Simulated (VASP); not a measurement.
Write the native input for VASP 6.6.1 that does the following.

```yaml
Task: single point
Functional: revPBE
Potentials_or_basis: VASP PAW PBE potentials, release 64 (Cl, Br)
Cutoff: 590 eV
k_mesh: 1 × 1 × 1
Occupations: gaussian, width 0.03 eV
Spin: no spin polarisation
Tolerance_level: tight
Purpose: levels
Further_INCAR_settings: ALGO = Normal; EDIFF = 1e-06; ISIF = 0
```

The structure of ClBr lies in POSCAR:

```
BrCl
1.0
    9.0000000000      0.0000000000      0.0000000000
    0.0000000000      9.0000000000      0.0000000000
    0.0000000000      0.0000000000     12.0000000000
Cl Br
1 1
Direct
    0.5014444400      0.5023333300      0.4138306200
    0.5014444400      0.5023333300      0.5918360400
```

One way to write it, as run:

INCAR

```
SYSTEM = BrCl
ALGO = Normal ; EDIFF = 1E-6
EFERMI = MIDGAP ; ENCUT = 590
GGA = RE ; GGA_COMPAT = .False.
ISIF = 0 ; ISMEAR = 0
LASPH = .True. ; LCHARG = .False.
LREAL = .False. ; LWAVE = .False.
NELM = 120 ; PREC = Accurate
SIGMA = 0.03
```

KPOINTS

```
k-points
0
Gamma
  1 1 1
```

Potentials or basis: VASP PAW PBE potentials, release 64 (Cl, Br).

Launch:

```console
$ cat potpaw_PBE.64/Cl/POTCAR potpaw_PBE.64/Br/POTCAR > POTCAR
$ mpirun -np 1 vasp_gam > vasp.out
```

It gave:

* Largest force: 0.421 eV/Å
* Gap between the frontier levels: 2.67 eV

Caveat: the PAW data sets were made with another functional, which shifts forces and pressure a little.

It took 93 s on 1 thread of Intel(R) Xeon(R) Platinum 8375C CPU @ 2.90GHz (Ice Lake), on a shared host, peak memory 0.89 GiB.
